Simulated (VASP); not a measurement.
Wanted: the native input for a VASP 6.6.1 run.

```
Task                               : single point
Functional                         : HSE06
Potentials or basis                : VASP PAW PBE potentials, release 64 (Ga_d, As)
Cutoff                             : 520 eV
k mesh                             : 5 × 5 × 5
Occupations                        : fermi-dirac, width 0.05 eV
Spin                               : no spin polarisation
Dipole correction                  : no
Grid for exact exchange (PRECFOCK) : Normal
Further INCAR settings             : ALGO = Normal; EDIFF = 1e-07; NBANDS = 16
Share of exact exchange            : 0.25
Screening parameter                : 0.2079 1/Å
```

The system is GaAs.

```
Ga As
1.0
    -1.88355    1.88355    2.66422
     1.88355   -1.88355    2.66422
     1.88355    1.88355   -2.66422
Ga As
1 1
Direct
  0.00000 0.00000 0.00000
  0.50000 0.50000 0.00000
```

These files were run (other wordings do the same):

POSCAR

```
GaAs
1.0
   -1.8835548560      1.8835548560      2.6642171769
    1.8835548560     -1.8835548560      2.6642171769
    1.8835548560      1.8835548560     -2.6642171769
Ga As
1 1
Direct
    0.0000000000      0.0000000000      0.0000000000
    0.5000000000      0.5000000000      0.0000000000
```

INCAR.step1

```
SYSTEM = GaAs
PREC = Accurate ; ENCUT = 520
EDIFF = 1E-5 ; ISMEAR = -1
SIGMA = 0.05 ; LREAL = .FALSE.
LASPH = .TRUE. ; NELM = 100
ALGO = Normal ; ISIF = 2
LWAVE = .TRUE. ; LCHARG = .FALSE.
GGA = PE ; NBANDS = 16
```

INCAR.step2

```
SYSTEM = GaAs
PREC = Accurate ; ENCUT = 520
EDIFF = 1E-7 ; ISMEAR = -1
SIGMA = 0.05 ; LREAL = .FALSE.
LASPH = .TRUE. ; NELM = 100
ALGO = Normal ; ISIF = 2
LWAVE = .FALSE. ; LCHARG = .FALSE.
GGA = PE ; LHFCALC = .TRUE.
HFSCREEN = 0.2079 ; PRECFOCK = Normal
ISTART = 1 ; NBANDS = 16
```

KPOINTS

```
Automatic mesh
0
G
  5 5 5
  0 0 0
```

Potentials or basis: VASP PAW PBE potentials, release 64 (Ga_d, As).

Run with:

```sh
$ cat potpaw_PBE.64/Ga_d/POTCAR potpaw_PBE.64/As/POTCAR > POTCAR
$ cp INCAR.step1 INCAR
$ mpirun -np 1 vasp_std > vasp.out
$ cp INCAR.step2 INCAR
$ mpirun -np 1 vasp_std > vasp.out
```

It gave:

```yaml
Pressure: -0.1 GPa
Band_gap_on_the_k_mesh: zero (bands 9 and 10 overlap by 3.34 eV)
```

Caveat: the k points lie up to 0.41 Å⁻¹ apart, too coarse for converged energies and pressures of a metal; the PAW data sets were made with another functional, which shifts forces and pressure a little.

It took 34 min on 1 thread of Intel(R) Xeon(R) Platinum 8559C (Emerald Rapids) (shared host), peak memory 0.28 GiB.
